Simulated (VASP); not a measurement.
Runs of VASP 6.6.1 on CoSi2. The structure is that of space group Fm-3m (No. 225), or close to it. The cells are those of the table. 

```csv
cell,gap on the mesh (eV),pressure (GPa)
"a = 3.804, b = 3.804, c = 5.279 Å, 6 atoms",none,1.3
"a = 3.768, b = 3.768, c = 5.440 Å, 6 atoms",none,(a)
"a = 3.790, b = 3.790, c = 5.360 Å, 6 atoms",none,-0.1
"a = 3.811, b = 3.811, c = 5.279 Å, 6 atoms",none,0.7
```

Alike in all rows: task single point; level PBE; potentials or basis VASP PAW PBE potentials, release 64 (Co, Si); no spin polarisation; k mesh 10 × 10 × 8; cutoff (eV) 520; smearing gaussian 0.1 eV.

Q: Fill in the values left out.

A: (a) -0.7.

A gap of «none» marks levels without a gap at the run's occupations.

Cost: 4 timed runs behind this (PBE single point; inputs of 6 atoms) took 81 to 94 s of wall time each, on one MPI rank of AMD EPYC 9R45 (Zen 5). Launch command: `mpirun -np 1 vasp_std > vasp.out`. The hosts were shared with other jobs.
